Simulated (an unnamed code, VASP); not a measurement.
Two plane-wave programs on InSb

```
CELL_PARAMETERS angstrom
0.00000 3.27812 3.27812
3.27812 0.00000 3.27812
3.27812 3.27812 0.00000
ATOMIC_POSITIONS crystal
In 0.00000 0.00000 0.00000
Sb 0.75000 0.75000 0.75000
```

Alike in both runs: functional r2SCAN; k mesh 10 × 10 × 10; occupations fermi-dirac, width 0.1 eV; no spin polarisation.

The unnamed code relaxed the structure, and its values are those at the end. VASP's run is a single point on that final structure, the one shown.

```csv
,VASP,unnamed code
version,VASP 6.6.1,unnamed code
potentials or method,"VASP PAW PBE potentials, release 64 (In_d, Sb)","PAW with the unnamed code's default frozen-core files, scalar-relativistic"
plane-wave cutoff (eV),520,500
valence electrons in the cell,18,28
```

```tsv
	VASP	unnamed code	unnamed code less VASP
pressure (GPa)	0.0	0.0	0.00
```

VASP's potentials were made for PBE, not for r2SCAN. VASP's potentials hold 18 valence electrons a cell and the unnamed code's 28, so a difference there can come from the potentials and not from the codes.

Spin-orbit coupling is off throughout.

How long it took:

|  | unnamed code | VASP |
| --- | --- | --- |
| wall time | 64 s | not given |
| run on | 1 thread | 1 core |
| processor | Arm Neoverse V1 | Intel Xeon Platinum 8488C (Sapphire Rapids) |
| launch command | `dft run input.yaml --threads 1 --pin off --max-ram 3072MiB --backend cpu --events-out ev --progress --plain --runs-dir out` | `mpirun -np 1 vasp_std > vasp.out` |

Each run was timed once on a host shared with other jobs, which can slow it. The unnamed code's time covers its whole relaxation, of 5 steps. The unnamed code was a development build.
